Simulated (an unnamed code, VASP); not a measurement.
**Two plane-wave programs on AlNi3**

File INCAR:

```
SYSTEM = AlNi3
ALGO = Normal
EDIFF = 1E-6
ENCUT = 520
GGA = CA
ISIF = 2
ISMEAR = 0
LASPH = .True.
LCHARG = .False.
LREAL = .False.
LWAVE = .False.
NBANDS = 24
NELM = 60
PREC = Accurate
SIGMA = 0.15
```

File KPOINTS:

```
k-points
0
Gamma
  14 14 14
  0 0 0
```

File POSCAR:

```
AlNi3
1.0
    0.0000000000      2.7112470942      2.7112470942
    2.7112470942      0.0000000000      2.7112470942
    2.7112470942      2.7112470942      0.0000000000
Al Ni
1 3
Direct
    0.5000000000      0.5000000000      0.5000000000
    0.2500000000      0.2500000000      0.2500000000
    0.0000000000      0.0000000000      0.0000000000
    0.7500000000      0.7500000000      0.7500000000
```

Input for the unnamed code:

```yaml
crystal:
  lattice:
    - [0.0, 2.7112470942, 2.7112470942]
    - [2.7112470942, 0.0, 2.7112470942]
    - [2.7112470942, 2.7112470942, 0.0]
  atoms:
    - { symbol: Al, position: [0.5, 0.5, 0.5] }
    - { symbol: Ni, position: [0.25, 0.25, 0.25] }
    - { symbol: Ni, position: [0.0, 0.0, 0.0] }
    - { symbol: Ni, position: [0.75, 0.75, 0.75] }
basis:
  ecutwfc: 520.0
kpoints:
  mp_grid: { grid: [14, 14, 14] }
hamiltonian:
  xc: lda
  pseudopotentials: { kind: paw, paw: { folder: soft_1 } }
scf:
  occupations: { method: gaussian, width: 0.15 }
  lower_state_search: "off"
output:
  forces: true
  stress: true
  eigenvalues: true
```

Alike in both runs: task single point; functional LDA; k mesh 14 × 14 × 14; occupations gaussian, width 0.15 eV; no spin polarisation.

|  | VASP | unnamed code |
| --- | --- | --- |
| version | VASP 6.6.1 | unnamed code |
| potentials or method | VASP PAW LDA potentials, release 64 (Al, Ni), cutoff 520 eV | scalar-relativistic, plane waves, PAW |
| valence electrons in the cell | 33 | 57 |

|  | VASP | unnamed code | unnamed code less VASP |
| --- | --- | --- | --- |
| gap on the k mesh at the Fermi level (eV) | none | none | - |
| pressure (GPa) | 15.9 | 15.6 | -0.31 |

LDA's correlation is that of Perdew and Zunger in VASP and of Perdew and Wang (1992) in the unnamed code. A gap of «none» marks a metal or a gap that the smearing closes. VASP's potentials hold 33 valence electrons a cell and the unnamed code's 57, so a difference there can come from the potentials and not from the codes.

Time and hardware:

- unnamed code: 5.7 s of wall time on 4 threads of an Arm Neoverse N1, started by `dft run input.yaml --threads 4 --pin off --max-ram 8192MiB --backend cpu --events-out ev --progress --plain --runs-dir out`.

Each time is that of a single run on a shared host, so it is rough. A run may also have computed things that aren't shown. The unnamed code was a development build. These times show the scale of the cost.
